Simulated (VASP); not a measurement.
# ZrBeAs (P1) in VASP: notebook

The runs below take ZrBeAs through single point, with PBE+D3(BJ), PBE.

All numbers are computed with VASP 6.6.1; they aren't measurements. Logs are shortened: lines on timing, memory, paths and dates and some standing lists are left out, and cuts for length are marked.

### Step 1. The cell of the first run

The typed cell holds 6 atoms: a = 3.882 Å, b = 3.895 Å, c = 6.477 Å, α = 90.72°, β = 90.49°, γ = 90.34°.

### Step 2. Single point, PBE+D3(BJ)

Input file INCAR:

```
SYSTEM = ZrBeAs
PREC = Accurate
ENCUT = 600
EDIFF = 1E-6
ISMEAR = 0
SIGMA = 0.0529
LREAL = .FALSE.
LASPH = .TRUE.
NELM = 120
ALGO = Normal
ISIF = 2
LWAVE = .FALSE.
LCHARG = .FALSE.
GGA = PE
IVDW = 12
NBANDS = 28
GGA_COMPAT = .FALSE.
```

Input file KPOINTS:

```
regular mesh
0
G
  5 5 3
  0 0 0
```

Input file POSCAR:

```
ZrBeAs
1.0
    3.8819914000     -0.0116829300     -0.0168226600
   -0.0116829300      3.8946603200     -0.0246957600
   -0.0279062300     -0.0409657800      6.4769218000
As Zr Be
2 2 2
Direct
    0.9954530000      0.4990560000      0.7753720000
    0.4809810000      0.0027540000      0.2131060000
    0.9785060000      0.5065810000      0.3581020000
    0.5002400000      0.0028720000      0.6406100000
    0.9969560000      0.9944740000      0.0085250000
    0.4912620000      0.4954330000      0.0028100000
```

Potentials or basis: VASP PAW PBE potentials, release 64 (As, Zr_sv, Be).

On the command line:

```bash
$ cat potpaw_PBE.64/As/POTCAR potpaw_PBE.64/Zr_sv/POTCAR potpaw_PBE.64/Be/POTCAR > POTCAR
$ mpirun -np 1 vasp_std > vasp.out
```

OUTCAR:

```text
SYSTEM = ZrBeAs
   PREC = Accurate
   ENCUT = 600
   EDIFF = 1E-6
   ISMEAR = 0
   LREAL = .FALSE.
   LASPH = .TRUE.
   NELM = 120
   ISIF = 2
   GGA = PE
   IVDW = 12
 IVDW          = 12

 ion  position               nearest neighbor table
   1  0.995  0.499  0.775-   6 2.41   5 2.44   6 2.46   5 2.49   3 2.70   4 2.84   4 2.89   4 2.89
                             4 2.91
   2  0.481  0.003  0.213-   5 2.29   6 2.37   6 2.39   5 2.41   4 2.77   3 2.89   3 2.90   3 2.91
                             3 2.93
   3  0.979  0.507  0.358-   1 2.70   2 2.89   2 2.90   2 2.91   2 2.93   6 2.97   5 2.98   5 3.00
                             6 3.06   4 3.25   4 3.28   4 3.31   4 3.37
   4  0.500  0.003  0.641-   2 2.77   1 2.84   1 2.89   1 2.89   1 2.91   6 3.01   5 3.05   6 3.09
                             5 3.09   3 3.25   3 3.28   3 3.31   3 3.37
   5  0.997  0.994  0.009-   2 2.29   2 2.41   1 2.44   1 2.49   3 2.98   3 3.00   4 3.05   4 3.09

   6  0.491  0.495  0.003-   2 2.37   2 2.39   1 2.41   1 2.46   3 2.97   4 3.01   3 3.06   4 3.09

  LATTYP: Found a triclinic cell.
 ALAT       =     3.8820454302
 B/A-ratio  =     1.4207608637
 C/A-ratio  =     2.1696192433
 COS(alpha) =     0.0000756318
 COS(beta)  =     0.4515133861
 COS(gamma) =     0.7080720983

  Lattice vectors:

 A1 = (  -3.8819914000,   0.0116829300,   0.0168226600)
 A2 = (  -3.8936743300,   3.9063432500,  -0.0078731000)
 A3 = (  -3.8424022400,  -3.8420116100,  -6.4354033800)

Analysis of symmetry for initial positions (statically):
=====================================================================
 Subroutine PRICEL returns:
 Original cell was already a primitive cell.

 Routine SETGRP: Setting up the symmetry group for a
 triclinic supercell.

 Subroutine GETGRP returns: Found  1 space group operations
 (whereof  1 operations were pure point group operations)
 out of a pool of  2 trial point group operations.

The static configuration has the point symmetry C_1 .

Analysis of symmetry for dynamics (positions and initial velocities):
=====================================================================
 Subroutine PRICEL returns:
 Original cell was already a primitive cell.

 Routine SETGRP: Setting up the symmetry group for a
 triclinic supercell.

 Subroutine GETGRP returns: Found  1 space group operations
 (whereof  1 operations were pure point group operations)
 out of a pool of  2 trial point group operations.

The dynamic configuration has the point symmetry C_1 .

 Subroutine INISYM returns: Found  1 space group operations
 (whereof  1 operations are pure point group operations),
 and found     1 'primitive' translations

----------------------------------------------------------------------------------------

                                     Primitive cell

  volume of cell :      97.9182

  direct lattice vectors                    reciprocal lattice vectors
     3.881991400 -0.011682930 -0.016822660     0.257606924  0.000779820  0.001114848
    -0.011682930  3.894660320 -0.024695760     0.000779820  0.256774460  0.001627429
    -0.027906230 -0.040965780  6.476921800     0.000672062  0.000981077  0.154403431

  length of vectors
     3.882045430  3.894756139  6.477111467     0.257610517  0.256780802  0.154408010

  position of ions in fractional coordinates (direct lattice)
     0.995453000  0.499056000  0.775372000
     0.480981000  0.002754000  0.213106000
     0.978506000  0.506581000  0.358102000
     0.500240000  0.002872000  0.640610000
     0.996956000  0.994474000  0.008525000
     0.491262000  0.495433000  0.002810000

  ion indices of the primitive-cell ions
   primitive index   ion index
                 1           1
                 2           2
                 3           3
                 4           4
                 5           5
                 6           6

----------------------------------------------------------------------------------------

 KPOINTS: regular mesh

Automatic generation of k-mesh.
 Grid dimensions read from file:
 generate k-points for:    5    5    3

 Generating k-lattice:

  Cartesian coordinates                     Fractional coordinates (reciprocal lattice)
     0.051521385  0.000155964  0.000222970     0.200000000  0.000000000  0.000000000
     0.000155964  0.051354892  0.000325486     0.000000000  0.200000000  0.000000000
     0.000224021  0.000327026  0.051467810     0.000000000  0.000000000  0.333333333

  Length of vectors
     0.051522103  0.051356160  0.051469337

  Shift w.r.t. Gamma in fractional coordinates (k-lattice)
     0.000000000  0.000000000  0.000000000

 Subroutine IBZKPT returns following result:
 ===========================================

 Found     38 irreducible k-points:

 Following reciprocal coordinates:
            Coordinates               Weight
  0.000000  0.000000  0.000000      1.000000
  0.200000 -0.000000 -0.000000      2.000000
  0.400000  0.000000 -0.000000      2.000000
 -0.000000  0.200000  0.000000      2.000000
  0.200000  0.200000 -0.000000      2.000000
  0.400000  0.200000  0.000000      2.000000
[... 16 lines left out ...]
 -0.200000  0.200000  0.333333      2.000000
 -0.000000  0.400000  0.333333      2.000000
 [... further k-points ...]
   k-points           NKPTS =     38   k-points in BZ     NKDIM =     38   number of bands    NBANDS=     28
   number of dos      NEDOS =    301   number of ions     NIONS =      6
   total plane-waves  NPLWV =  55296
   dimension x,y,z NGX =    32 NGY =   32 NGZ =   54
   dimension x,y,z NGXF=    64 NGYF=   64 NGZF=  108
   ions per type =               2   2   2
   NGX,Y,Z   is equivalent  to a cutoff of  13.70, 13.66, 13.86 a.u.
   NGXF,Y,Z  is equivalent  to a cutoff of  27.41, 27.32, 27.72 a.u.
 SYSTEM =  ZrBeAs
   PREC   = accura    normal or accurate (medium, high low for compatibility)
   ISTART =      0    job   : 0-new  1-cont  2-samecut
   ICHARG =      2    charge: 1-file 2-atom 10-const
   ISPIN  =      1    spin polarized calculation?
   LNONCOLLINEAR =      F non collinear calculations
   LSORBIT =      F    spin-orbit coupling
   LASPH  =      T    aspherical Exc in radial PAW
   ENCUT  =  600.0 eV  44.10 Ry    6.64 a.u.   7.75  7.78 12.94*2*pi/ulx,y,z
   NELM   =    120;   NELMIN=  2; NELMDL= -5     # of ELM steps
   EDIFF  = 0.1E-05   stopping-criterion for ELM
   LREAL  =      F    real-space projection
[... 7 lines left out ...]
   TEBEG  =    0.0;   TEEND  =   0.0 temperature during run
   PSTRESS=    0.0 pullay stress
   NELECT =      38.0000    total number of electrons
   NUPDOWN=      -1.0000    fix difference up-down
   EMIN   =  10.00;   EMAX   =-10.00  energy-range for DOS
   EFERMI =   0.00;   METHOD = LEGACY
   ISMEAR =     0;   SIGMA  =   0.05  broadening in eV -4-tet -1-fermi 0-gaus
   EFERMI_NEDOS =   21; number of points for ismear=-14 and -15
   IALGO  =     38    algorithm
   IMIX   =      4    mixing-type and parameters
     AMIX     =   0.40;   BMIX     =  1.00
     AMIX_MAG =   1.60;   BMIX_MAG =  1.00
  volume/ion in A,a.u.               =      16.32       110.13
  Fermi-wavevector in a.u.,A,eV,Ry     =   1.194121  2.256561 19.400881  1.425925
  Thomas-Fermi vector in A             =   2.330119
   LORBIT       =      0    0 simple, 1 ext, 2 COOP (PROOUT), +10 PAW based schemes
   GGA     = PE    functional components
   LHFCALC =     F    Hartree Fock is set to
   AEXX    =    0.0000 exact exchange contribution
   IVDW    =    12    specifies the selected vdW correction
   LEPSILON=     F    determine dielectric tensor
   LRPA    =     F    only Hartree local field effects (RPA)
 non-spin polarized calculation
 Gauss-broadening in eV      SIGMA  =   0.05
  energy-cutoff  :      600.00
  volume of cell :       97.92
 maximum number of plane-waves:      3282
   NGX = 15   NGY = 15   NGZ = 25

 number of electron      38.0000000 magnetization

 Free energy of the ion-electron system (eV)
  ---------------------------------------------------
  ext. energy  EPLUGINS =         0.00000000
  ---------------------------------------------------
  free energy    TOTEN  =       -36.03567969 eV

  energy without entropy =      -36.03034244  energy(sigma->0) =      -36.03301106

 E-fermi :   8.8102     XC(G=0): -10.9719

 val. band max:        8.8034237645   @ k =  -0.0000  -0.2000   0.3333
 cond. band min:       8.8501299920   @ k =  -0.2000   0.0000   0.3333
 fundamental gap:      0.0467062275
 Fermi energy:         8.8101514239

 k-point     1 :       0.0000    0.0000    0.0000
  band No.  band energies     occupation
      1     -40.6055      2.00000
      2     -40.5271      2.00000
      3     -18.7611      2.00000
      4     -18.7528      2.00000
      5     -18.6639      2.00000
      6     -18.5507      2.00000
[... 20 lines left out ...]
     27      11.6440      0.00000
     28      11.7804      0.00000

 k-point     2 :       0.2000   -0.0000   -0.0000
  band No.  band energies     occupation
      1     -40.5988      2.00000
      2     -40.5308      2.00000
      3     -18.8030      2.00000
      4     -18.7309      2.00000
      5     -18.7099      2.00000
      6     -18.5512      2.00000
[... 20 lines left out ...]
     27      11.5795      0.00000
     28      11.7741      0.00000

 k-point     3 :       0.4000    0.0000   -0.0000
  band No.  band energies     occupation
      1     -40.5856      2.00000
      2     -40.5392      2.00000
      3     -18.8484      2.00000
      4     -18.8012      2.00000
      5     -18.6750      2.00000
      6     -18.5926      2.00000
[... 20 lines left out ...]
     27      11.9984      0.00000
     28      12.3321      0.00000

 k-point     4 :      -0.0000    0.2000    0.0000
  band No.  band energies     occupation
      1     -40.5988      2.00000
      2     -40.5309      2.00000
      3     -18.7975      2.00000
      4     -18.7387      2.00000
      5     -18.7046      2.00000
      6     -18.5623      2.00000
[... 578 lines left out ...]
     27      12.2190      0.00000
     28      12.7477      0.00000

 k-point    23 :      -0.2000    0.2000    0.3333
  band No.  band energies     occupation
      1     -40.5936      2.00000
      2     -40.5332      2.00000
      3     -18.8009      2.00000
      4     -18.7590      2.00000
      5     -18.7314      2.00000
      6     -18.5526      2.00000
[... 20 lines left out ...]
     27      12.0248      0.00000
     28      12.5367      0.00000

 k-point    24 :      -0.0000    0.4000    0.3333
  band No.  band energies     occupation
      1     -40.5854      2.00000
      2     -40.5397      2.00000
      3     -18.8442      2.00000
      4     -18.7979      2.00000
      5     -18.6791      2.00000
      6     -18.6032      2.00000
[... 20 lines left out ...]
     27      11.5580      0.00000
     28      12.0673      0.00000

 [... further k-points ...]

------------------------ aborting loop because EDIFF is reached ----------------------------------------

 Edisp (eV)   -2.75953

 E8    (eV) :    -1.2283

  FORCE on cell =-STRESS in cart. coord.  units (eV):
  Direction    XX          YY          ZZ          XY          YZ          ZX
  --------------------------------------------------------------------------------------
  -------------------------------------------------------------------------------------
  Total      -8.72838    -8.74342    -1.12960     0.06738     0.23676     0.20697
  in kB    -142.81737  -143.06345   -18.48299     1.10252     3.87404     3.38661
  external pressure =     -101.45 kB  Pullay stress =        0.00 kB

 VOLUME and BASIS-vectors are now :
 -----------------------------------------------------------------------------
  energy-cutoff  :      600.00
  volume of cell :       97.92
      direct lattice vectors                 reciprocal lattice vectors
     3.881991400 -0.011682930 -0.016822660     0.257606924  0.000779820  0.001114848
    -0.011682930  3.894660320 -0.024695760     0.000779820  0.256774460  0.001627429
    -0.027906230 -0.040965780  6.476921800     0.000672062  0.000981077  0.154403431

 POSITION                                       TOTAL-FORCE (eV/Angst)
 -----------------------------------------------------------------------------------
      3.83687      1.90026      4.99295        -0.022725      0.079513      0.075796
      1.86118     -0.00362      1.37211         0.265541     -0.023699      0.743434
      3.78264      1.94686      2.29043        -0.059071     -0.057366     -1.309345
      1.92402     -0.02090      4.14069        -0.020785     -0.027929      1.168220
      3.85832      3.86114      0.01389        -0.173836      0.002782     -0.434862
      1.90121      1.92369     -0.00230         0.010875      0.026700     -0.243242
 -----------------------------------------------------------------------------------
    total drift:                                0.000029     -0.000009      0.000092

  FREE ENERGIE OF THE ION-ELECTRON SYSTEM (eV)
  ---------------------------------------------------
  free  energy   TOTEN  =       -38.7952131443 eV

  energy  without entropy=      -38.7898758906  energy(sigma->0) =      -38.79254452
```

It took 2.4 min on 1 thread of Intel Xeon (Emerald Rapids), shared host; peak memory 0.31 GiB.

Results:

```
Free energy                : -38.7952 eV
Pressure                   : -10.1 GPa
Largest force              : 1.312 eV/Å
Band gap on the k mesh     : zero (bands 19 and 20 overlap by 1.07 eV)
Dispersion energy per atom : -0.460 eV
```

Forces on the atoms (eV/Å):
```
As  -0.023  0.080  0.076
As   0.266 -0.024  0.743
Zr  -0.059 -0.057 -1.309
Zr  -0.021 -0.028  1.168
Be  -0.174  0.003 -0.435
Be   0.011  0.027 -0.243
```

Levels at points of the mesh, in eV from the Fermi level:
```tsv
k point	band 17	band 18	band 19	band 20	band 21	band 22
(0.00, 0.00, 0.00)	-2.51	-1.16	-0.71	-0.06	0.05	0.13
```

Caveat: three body term missing; the stress differs along the axes, from -14 to -2 GPa; forces of over 1 eV/Å act on the atoms, so gaps and moduli don't describe the material at rest.

### Step 3. Single point, PBE

Input file INCAR:

```
ALGO = Normal
EDIFF = 1E-6
ENCUT = 600
GGA = PE
GGA_COMPAT = F
ISIF = 2
ISMEAR = 1
LASPH = T
LCHARG = F
LREAL = F
LWAVE = F
NBANDS = 28
NELM = 120
PREC = Accurate
SIGMA = 0.01
```

Input file KPOINTS:

```
k-points
0
Gamma
  5 5 3
```

POSCAR is that of step 2.

Potentials or basis: VASP PAW PBE potentials, release 64 (As, Zr_sv, Be).

On the command line:

```bash
$ cat potpaw_PBE.64/As/POTCAR potpaw_PBE.64/Zr_sv/POTCAR potpaw_PBE.64/Be/POTCAR > POTCAR
$ mpirun -np 1 vasp_std > vasp.out
```

Wall time 2 min (1 thread of Intel Xeon (Emerald Rapids), shared host); peak memory 0.3 GiB.

The run converged. Its results:

| Item | Value |
| --- | --- |
| Free energy | -36.0335 eV |
| Pressure | -5.4 GPa |
| Largest force | 1.308 eV/Å |
| Band gap on the k mesh | zero (bands 19 and 20 overlap by 1.07 eV) |

Forces on the atoms (eV/Å):
```
As  -0.025  0.081  0.040
As   0.271 -0.025  0.786
Zr  -0.071 -0.062 -1.305
Zr  -0.009 -0.025  1.161
Be  -0.175  0.004 -0.437
Be   0.010  0.027 -0.245
```

Stress tensor (GPa, compression positive):
```
-9.80  0.19  0.32
 0.19 -9.77  0.39
 0.32  0.39  3.28
```

Levels at points of the mesh, in eV from the Fermi level:
```
           k point  band 15  band 16  band 17  band 18  band 19  band 20  band 21  band 22  band 23  band 24
(0.00, 0.00, 0.00)    -2.92    -2.53    -2.50    -1.16    -0.70    -0.06     0.06     0.13     0.27     1.53
```

Caveat: the stress differs along the axes, from -10 to 3 GPa; forces of over 1 eV/Å act on the atoms, so gaps and moduli don't describe the material at rest.

The gap in the log of VASP goes by the Fermi energy; the results here count the filled bands.